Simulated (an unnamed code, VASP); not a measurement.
# Two plane-wave programs on GaWSe2N

```
Se W Ga N
1.0
     3.23871    0.00000    0.00000
    -1.61935    2.80480    0.00000
     0.00000    0.00000   21.56000
Se W Ga N
2 1 1 1
Direct
  0.66667 0.33333 0.34600
  0.66667 0.33333 0.50252
  0.33333 0.66667 0.42426
  0.33333 0.66667 0.65424
  0.00000 0.00000 0.65462
```

Alike in both runs: task single point; functional PBEsol; k mesh 12 × 12 × 1; occupations gaussian, width 0.04 eV; no spin polarisation.

|  | VASP | unnamed code |
| --- | --- | --- |
| version | VASP 6.6.1 | unnamed code |
| potentials or method | VASP PAW PBE potentials, release 64 (Se, W_sv, Ga_d, N), cutoff 520 eV | scalar-relativistic, plane waves, PAW |
| valence electrons in the cell | 44 | 64 |

VASP gave:

```
gap on the k mesh at the Fermi level (eV) : 1.61
least direct gap on the mesh (eV)         : 1.80
rms of the force components (eV/Å)        : 0.016
```

Which values does the unnamed code return?

gap on the k mesh at the Fermi level (eV): 1.61; least direct gap on the mesh (eV): 1.80; rms of the force components (eV/Å): 0.017.

VASP's potentials were made for PBE, not for PBEsol. VASP's potentials hold 44 valence electrons a cell and the unnamed code's 64, so a difference there can come from the potentials and not from the codes. The unnamed code's warnings: xc potential rough in thin density.

Neither program's run includes spin-orbit coupling.

How long it took:

- unnamed code: 6.3 s of wall time on 2 threads of an Intel Xeon Platinum 8488C (Sapphire Rapids), started by `dft run input.yaml --threads 2 --pin off --max-ram 5120MiB --backend cpu --events-out ev --progress --plain --runs-dir out`.

Each run was timed once on a shared host, so it is rough. A time includes anything else that the run computed. The unnamed code was a development build. These times show the scale of the cost.
